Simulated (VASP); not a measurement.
# In2Sb (Fm-3m) in VASP: single point with PBEsol

Aim: the single point of In2Sb with PBEsol.

Program: VASP 6.6.1. These are calculated values, not measurements. Logs are shortened: lines on timing, memory, paths and dates and some standing lists are left out, and cuts for length are marked.

## Step 1: The cell of the first run

The structure is cubic, space group Fm-3m (No. 225). The conventional cell has a = 6.829 Å, b = 6.829 Å, c = 6.829 Å, α = 90.00°, β = 90.00°, γ = 90.00°. Sb (site symmetry m-3m) has 8 In at 2.96 Å within 3.9 Å. Within 3.9 Å of In (site symmetry -43m) lie 4 Sb at 2.96 Å and 6 In at 3.41 Å.

## Step 2: Single point, PBEsol

The input, POSCAR:

```
In2Sb
1.0
    0.0000000000      3.4143300000      3.4143300000
    3.4143300000      0.0000000000      3.4143300000
    3.4143300000      3.4143300000      0.0000000000
Sb In
1 2
Direct
    0.0000000000      0.0000000000      0.0000000000
    0.2500000000      0.2500000000      0.2500000000
    0.7500000000      0.7500000000      0.7500000000
```

The input, INCAR.step1:

```
ALGO = Normal
EDIFF = 1E-6
ENCUT = 400
GGA = PS
GGA_COMPAT = False
ISIF = 2
ISMEAR = 0
LASPH = True
LCHARG = True
LORBIT = 11
LREAL = False
LWAVE = False
NBANDS = 22
NEDOS = 2001
NELM = 120
PREC = Accurate
SIGMA = 0.0352
```

The input, KPOINTS.step1:

```
k-points
0
Gamma
  9 9 9
```

The input, INCAR.step2:

```
ALGO = Normal
EDIFF = 1E-6
ENCUT = 400
GGA = PS
GGA_COMPAT = False
ICHARG = 11
ISIF = 2
ISMEAR = -5
LASPH = True
LCHARG = False
LORBIT = 11
LREAL = False
LWAVE = False
NEDOS = 1001
NELM = 120
PREC = Accurate
SIGMA = 0.0352
```

The input, KPOINTS.step2:

```
k-points
0
Gamma
  14 14 14
```

Potentials or basis: VASP PAW PBE potentials, release 64 (Sb, In_d).

The run is started by

```console
> cat potpaw_PBE.64/Sb/POTCAR potpaw_PBE.64/In_d/POTCAR > POTCAR
> cp INCAR.step1 INCAR
> cp KPOINTS.step1 KPOINTS
> mpirun -np 1 vasp_std > vasp.out
> cp INCAR.step2 INCAR
> cp KPOINTS.step2 KPOINTS
> mpirun -np 1 vasp_std > vasp.out
```

OUTCAR:

```text
EDIFF = 1E-6
   ENCUT = 400
   GGA = PS
   ICHARG = 11
   ISIF = 2
   ISMEAR = -5
   LASPH = True
   LORBIT = 11
   LREAL = False
   NELM = 120
   PREC = Accurate

 ion  position               nearest neighbor table
   1  0.000  0.000  0.000-   2 2.96   3 2.96   3 2.96   3 2.96   3 2.96   2 2.96   2 2.96   2 2.96

   2  0.250  0.250  0.250-   1 2.96   1 2.96   1 2.96   1 2.96   3 3.41   3 3.41   3 3.41   3 3.41
                             3 3.41   3 3.41
   3  0.750  0.750  0.750-   1 2.96   1 2.96   1 2.96   1 2.96   2 3.41   2 3.41   2 3.41   2 3.41
                             2 3.41   2 3.41

  LATTYP: Found a face centered cubic cell.
 ALAT       =     6.8286600000

  Lattice vectors:

 A1 = (   0.0000000000,   3.4143300000,   3.4143300000)
 A2 = (   3.4143300000,   0.0000000000,   3.4143300000)
 A3 = (   3.4143300000,   3.4143300000,   0.0000000000)

Analysis of symmetry for initial positions (statically):
=====================================================================
 Subroutine PRICEL returns:
 Original cell was already a primitive cell.

 Routine SETGRP: Setting up the symmetry group for a
 face centered cubic supercell.

 Subroutine GETGRP returns: Found 48 space group operations
 (whereof 48 operations were pure point group operations)
 out of a pool of 48 trial point group operations.

The static configuration has the point symmetry O_h .

Analysis of symmetry for dynamics (positions and initial velocities):
=====================================================================
 Subroutine PRICEL returns:
 Original cell was already a primitive cell.

 Routine SETGRP: Setting up the symmetry group for a
 face centered cubic supercell.

 Subroutine GETGRP returns: Found 48 space group operations
 (whereof 48 operations were pure point group operations)
 out of a pool of 48 trial point group operations.

The dynamic configuration has the point symmetry O_h .

 Subroutine INISYM returns: Found 48 space group operations
 (whereof 48 operations are pure point group operations),
 and found     1 'primitive' translations

----------------------------------------------------------------------------------------

                                     Primitive cell

  volume of cell :      79.6061

  direct lattice vectors                    reciprocal lattice vectors
     0.000000000  3.414330000  3.414330000    -0.146441615  0.146441615  0.146441615
     3.414330000  0.000000000  3.414330000     0.146441615 -0.146441615  0.146441615
     3.414330000  3.414330000  0.000000000     0.146441615  0.146441615 -0.146441615

  length of vectors
     4.828591792  4.828591792  4.828591792     0.253644318  0.253644318  0.253644318

  position of ions in fractional coordinates (direct lattice)
     0.000000000  0.000000000  0.000000000
     0.250000000  0.250000000  0.250000000
     0.750000000  0.750000000  0.750000000

  ion indices of the primitive-cell ions
   primitive index   ion index
                 1           1
                 2           2
                 3           3

----------------------------------------------------------------------------------------

 KPOINTS: k-points

Automatic generation of k-mesh.
 Grid dimensions read from file:
 generate k-points for:   14   14   14

 Generating k-lattice:

  Cartesian coordinates                     Fractional coordinates (reciprocal lattice)
    -0.010460115  0.010460115  0.010460115     0.071428571  0.000000000  0.000000000
     0.010460115 -0.010460115  0.010460115     0.000000000  0.071428571  0.000000000
     0.010460115  0.010460115 -0.010460115     0.000000000  0.000000000  0.071428571

  Length of vectors
     0.018117451  0.018117451  0.018117451

  Shift w.r.t. Gamma in fractional coordinates (k-lattice)
     0.000000000  0.000000000  0.000000000

 TETIRR: Found    389 inequivalent tetrahedra from    16464

 Subroutine IBZKPT returns following result:
 ===========================================

 Found    104 irreducible k-points:

 Following reciprocal coordinates:
            Coordinates               Weight
  0.000000  0.000000  0.000000      1.000000
  0.071429  0.000000  0.000000      8.000000
  0.142857  0.000000  0.000000      8.000000
  0.214286  0.000000  0.000000      8.000000
  0.285714  0.000000  0.000000      8.000000
  0.357143  0.000000  0.000000      8.000000
[... 16 lines left out ...]
  0.214286  0.142857  0.000000     24.000000
  0.285714  0.142857  0.000000     24.000000
 [... further k-points ...]
   k-points           NKPTS =    104   k-points in BZ     NKDIM =    104   number of bands    NBANDS=     19
   number of dos      NEDOS =   1001   number of ions     NIONS =      3
   total plane-waves  NPLWV =  32768
   dimension x,y,z NGX =    32 NGY =   32 NGZ =   32
   dimension x,y,z NGXF=    64 NGYF=   64 NGZF=   64
   ions per type =               1   2
   NGX,Y,Z   is equivalent  to a cutoff of  11.02, 11.02, 11.02 a.u.
   NGXF,Y,Z  is equivalent  to a cutoff of  22.03, 22.03, 22.03 a.u.
 SYSTEM =  unknown system
   PREC   = accura    normal or accurate (medium, high low for compatibility)
   ISTART =      0    job   : 0-new  1-cont  2-samecut
   ICHARG =     11    charge: 1-file 2-atom 10-const
   ISPIN  =      1    spin polarized calculation?
   LNONCOLLINEAR =      F non collinear calculations
   LSORBIT =      F    spin-orbit coupling
   LASPH  =      T    aspherical Exc in radial PAW
   ENCUT  =  400.0 eV  29.40 Ry    5.42 a.u.   7.87  7.87  7.87*2*pi/ulx,y,z
   NELM   =    120;   NELMIN=  2; NELMDL=  0     # of ELM steps
   EDIFF  = 0.1E-05   stopping-criterion for ELM
   LREAL  =      F    real-space projection
   EDIFFG = 0.1E-04   stopping-criterion for IOM
   NSW    =      0    number of steps for IOM
   IBRION =     -1    ionic relax: 0-MD 1-quasi-New 2-CG
   NFREE  =      0    steps in history (QN), initial steepest desc. (CG)
   ISIF   =      2    stress and relaxation
   ISYM   =      2    0-nonsym 1-usesym 2-fastsym
   POTIM  = 0.5000    time-step for ionic-motion
   TEBEG  =    0.0;   TEEND  =   0.0 temperature during run
   PSTRESS=    0.0 pullay stress
   NELECT =      31.0000    total number of electrons
   NUPDOWN=      -1.0000    fix difference up-down
   EMIN   =  10.00;   EMAX   =-10.00  energy-range for DOS
   EFERMI =   0.00;   METHOD = LEGACY
   ISMEAR =    -5;   SIGMA  =   0.04  broadening in eV -4-tet -1-fermi 0-gaus
   EFERMI_NEDOS =   21; number of points for ismear=-14 and -15
   IALGO  =     38    algorithm
   IMIX   =      4    mixing-type and parameters
     AMIX     =   0.40;   BMIX     =  1.00
     AMIX_MAG =   1.60;   BMIX_MAG =  1.00
  volume/ion in A,a.u.               =      26.54       179.07
  Fermi-wavevector in a.u.,A,eV,Ry     =   1.195492  2.259152 19.445452  1.429200
  Thomas-Fermi vector in A             =   2.331456
   LORBIT       =     11    0 simple, 1 ext, 2 COOP (PROOUT), +10 PAW based schemes
   GGA     = PS    functional components
   LHFCALC =     F    Hartree Fock is set to
   AEXX    =    0.0000 exact exchange contribution
   IVDW    =     0    specifies the selected vdW correction
   LEPSILON=     F    determine dielectric tensor
   LRPA    =     F    only Hartree local field effects (RPA)
 non-spin polarized calculation
 Fermi weights with tetrahedron method with Bloechl corrections
  energy-cutoff  :      400.00
  volume of cell :       79.61
 maximum number of plane-waves:      1464

 number of electron      31.0000011 magnetization

 Free energy of the ion-electron system (eV)
  ---------------------------------------------------
  ext. energy  EPLUGINS =         0.00000000
  ---------------------------------------------------
  free energy    TOTEN  =        -9.83930415 eV

  energy without entropy =       -9.83930415  energy(sigma->0) =       -9.83930415

 E-fermi :   7.9095     XC(G=0): -10.1538

 val. band max:        8.0972095102   @ k =   0.2143   0.0000   0.0000
 cond. band min:       7.6896884031   @ k =   0.0000   0.0000   0.0000
 fundamental gap:     -0.4075211071
 Fermi energy:         7.9095268531

 k-point     1 :       0.0000    0.0000    0.0000
  band No.  band energies     occupation
      1      -7.0612      2.00000
      2      -7.0612      2.00000
      3      -7.0164      2.00000
      4      -7.0164      2.00000
      5      -7.0164      2.00000
      6      -6.7681      2.00000
[... 11 lines left out ...]
     18       7.6897      2.33242
     19       7.6897      0.33607

 k-point     2 :       0.0714    0.0000    0.0000
  band No.  band energies     occupation
      1      -7.0567      2.00000
      2      -7.0567      2.00000
      3      -7.0172      2.00000
      4      -7.0124      2.00000
      5      -7.0124      2.00000
      6      -6.7713      2.00000
[... 11 lines left out ...]
     18       7.8384      0.63790
     19       8.4421     -0.01158

 k-point     3 :       0.1429    0.0000    0.0000
  band No.  band energies     occupation
      1      -7.0431      2.00000
      2      -7.0431      2.00000
      3      -7.0187      2.00000
      4      -7.0007      2.00000
      5      -7.0007      2.00000
      6      -6.7808      2.00000
[... 11 lines left out ...]
     18       8.1515      0.00227
     19       9.5553      0.00000

 k-point     4 :       0.2143    0.0000    0.0000
  band No.  band energies     occupation
      1      -7.0210      2.00000
      2      -7.0210      2.00000
      3      -7.0190      2.00000
      4      -6.9823      2.00000
      5      -6.9823      2.00000
      6      -6.7964      2.00000
[... 11 lines left out ...]
     18       8.4358      0.00000
     19      10.3183      0.00000

 k-point     5 :       0.2857    0.0000    0.0000
  band No.  band energies     occupation
      1      -7.0163      2.00000
      2      -6.9913      2.00000
      3      -6.9913      2.00000
      4      -6.9586      2.00000
      5      -6.9586      2.00000
      6      -6.8166      2.00000
[... 11 lines left out ...]
     18       8.7694      0.00000
     19      10.5982      0.00000

 k-point     6 :       0.3571    0.0000    0.0000
  band No.  band energies     occupation
      1      -7.0105      2.00000
      2      -6.9568      2.00000
      3      -6.9568      2.00000
      4      -6.9300      2.00000
      5      -6.9300      2.00000
      6      -6.8381      2.00000
[... 11 lines left out ...]
     18       9.2037      0.00000
     19      11.0131      0.00000

 k-point     7 :       0.4286    0.0000    0.0000
  band No.  band energies     occupation
      1      -7.0038      2.00000
      2      -6.9244      2.00000
      3      -6.9244      2.00000
      4      -6.8951      2.00000
      5      -6.8951      2.00000
      6      -6.8556      2.00000
[... 11 lines left out ...]
     18       9.3411      0.00000
     19      11.7956      0.00000

 k-point     8 :       0.5000    0.0000    0.0000
  band No.  band energies     occupation
      1      -7.0006      2.00000
      2      -6.9085      2.00000
      3      -6.9085      2.00000
      4      -6.8627      2.00000
      5      -6.8601      2.00000
      6      -6.8601      2.00000
[... 256 lines left out ...]
 k-point    20 :      -0.1429    0.0714    0.0000
  band No.  band energies     occupation
      1      -7.0434      2.00000
      2      -7.0242      2.00000
      3      -7.0231      2.00000
      4      -6.9952      2.00000
      5      -6.9836      2.00000
      6      -6.7926      2.00000
[... 11 lines left out ...]
     18       8.9629      0.00000
     19       9.9676      0.00000

 k-point    21 :      -0.0714    0.0714    0.0000
  band No.  band energies     occupation
      1      -7.0544      2.00000
      2      -7.0443      2.00000
      3      -7.0205      2.00000
      4      -7.0080      2.00000
      5      -7.0011      2.00000
      6      -6.7790      2.00000
[... 11 lines left out ...]
     18       8.4904     -0.06818
     19       9.0289      0.00000

 k-point    22 :       0.1429    0.1429    0.0000
  band No.  band energies     occupation
      1      -7.0576      2.00000
      2      -7.0441      2.00000
      3      -7.0137      2.00000
      4      -6.9869      2.00000
      5      -6.9869      2.00000
      6      -6.7881      2.00000
[... 11 lines left out ...]
     18       8.8336      0.00000
     19       9.5221      0.00000

 k-point    23 :       0.2143    0.1429    0.0000
  band No.  band energies     occupation
      1      -7.0513      2.00000
      2      -7.0512      2.00000
      3      -6.9916      2.00000
      4      -6.9712      2.00000
      5      -6.9703      2.00000
      6      -6.8002      2.00000
[... 11 lines left out ...]
     18       9.2053      0.00000
     19      10.1818      0.00000

 k-point    24 :       0.2857    0.1429    0.0000
  band No.  band energies     occupation
      1      -7.0534      2.00000
      2      -7.0358      2.00000
      3      -6.9650      2.00000
      4      -6.9498      2.00000
      5      -6.9493      2.00000
      6      -6.8172      2.00000
[... 11 lines left out ...]
     18       9.4417      0.00000
     19      10.5075      0.00000

 [... further k-points ...]

------------------------ aborting loop because EDIFF is reached ----------------------------------------

  FORCE on cell =-STRESS in cart. coord.  units (eV):
  Direction    XX          YY          ZZ          XY          YZ          ZX
  --------------------------------------------------------------------------------------
  -------------------------------------------------------------------------------------
  Total        4.5608955      4.5608955      4.5608955      0.0000000      0.0000000      0.0000000
  in kB       91.7939849     91.7939849     91.7939849      0.0000000      0.0000000      0.0000000
  external PRESSURE =      91.7939849 kB  Pullay stress =       0.0000000 kB

 VOLUME and BASIS-vectors are now :
 -----------------------------------------------------------------------------
  energy-cutoff  :      400.00
  volume of cell :       79.61
      direct lattice vectors                 reciprocal lattice vectors
     0.000000000  3.414330000  3.414330000    -0.146441615  0.146441615  0.146441615
     3.414330000  0.000000000  3.414330000     0.146441615 -0.146441615  0.146441615
     3.414330000  3.414330000  0.000000000     0.146441615  0.146441615 -0.146441615

 POSITION                                       TOTAL-FORCE (eV/Angst)
 -----------------------------------------------------------------------------------
      0.00000      0.00000      0.00000         0.000000      0.000000      0.000000
      1.70717      1.70717      1.70717         0.000000      0.000000      0.000000
      5.12150      5.12150      5.12150        -0.000000     -0.000000     -0.000000
 -----------------------------------------------------------------------------------
    total drift:                               -0.000000     -0.000000      0.000000

  FREE ENERGIE OF THE ION-ELECTRON SYSTEM (eV)
  ---------------------------------------------------
  free  energy   TOTEN  =        -9.8393041477 eV

  energy  without entropy=       -9.8393041477  energy(sigma->0) =       -9.83930415

 total charge

# of ion       s       p       d       tot
------------------------------------------
    1        1.220   1.227   0.055   2.502
    2        1.018   0.559   9.864  11.441
    3        1.018   0.559   9.864  11.441
--------------------------------------------------
tot          3.255   2.345  19.783  25.384
```

Wall time 73 s (1 thread of Intel Xeon (Emerald Rapids), shared host); peak memory 0.24 GiB.

What came out:

- Valence electrons inside the program's atomic spheres: Sb 2.50; In 11.44

Caveat: the highest band is partly filled, so the run has too few bands; the PAW data sets were made with another functional, which shifts forces and pressure a little; spin-orbit coupling is left out, which moves the levels of the heavy elements.
